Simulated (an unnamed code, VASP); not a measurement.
Zr: VASP beside the unnamed code

```
CELL_PARAMETERS angstrom
3.14397 0.00000 0.00000
-1.57198 2.72275 0.00000
0.00000 0.00000 5.08946
ATOMIC_POSITIONS crystal
Zr 0.33333 0.66667 0.25000
Zr 0.66667 0.33333 0.75000
```

Alike in both runs: task single point; functional LDA; k mesh 12 × 12 × 6; no spin polarisation.

|  | VASP | unnamed code |
| --- | --- | --- |
| version | VASP 6.6.1 | unnamed code |
| potentials or method | VASP PAW LDA potentials, release 64 (Zr_sv), cutoff 520 eV | plane waves (420 eV) with PAW, scalar-relativistic |
| occupations | methfessel-paxton of order 1, width 0.2 eV | cold, width 0.2 eV |
| valence electrons in the cell | 24 | 24 |

The unnamed code gave:

```
pressure (GPa)                                                : 0.0
traceless stress, the component that is largest in VASP (GPa) : -0.28
```

Problem. Which values does VASP return?

Solution. Pressure (GPa): 0.1; traceless stress, the component that is largest in VASP (GPa): -0.35.

LDA's correlation is that of Perdew and Zunger in VASP and of Perdew and Wang (1992) in the unnamed code.

How long it took:

- unnamed code: 1.6 s of wall time on 2 threads of an Arm Neoverse V2, started by `dft run input.yaml --threads 2 --pin off --max-ram 5120MiB --backend cpu --events-out ev --progress --plain --runs-dir out`.

Each time is that of a single run on a host shared with other jobs, which can slow it. A time includes anything else that the run computed. The unnamed code was a development build. These times show the scale of the cost.
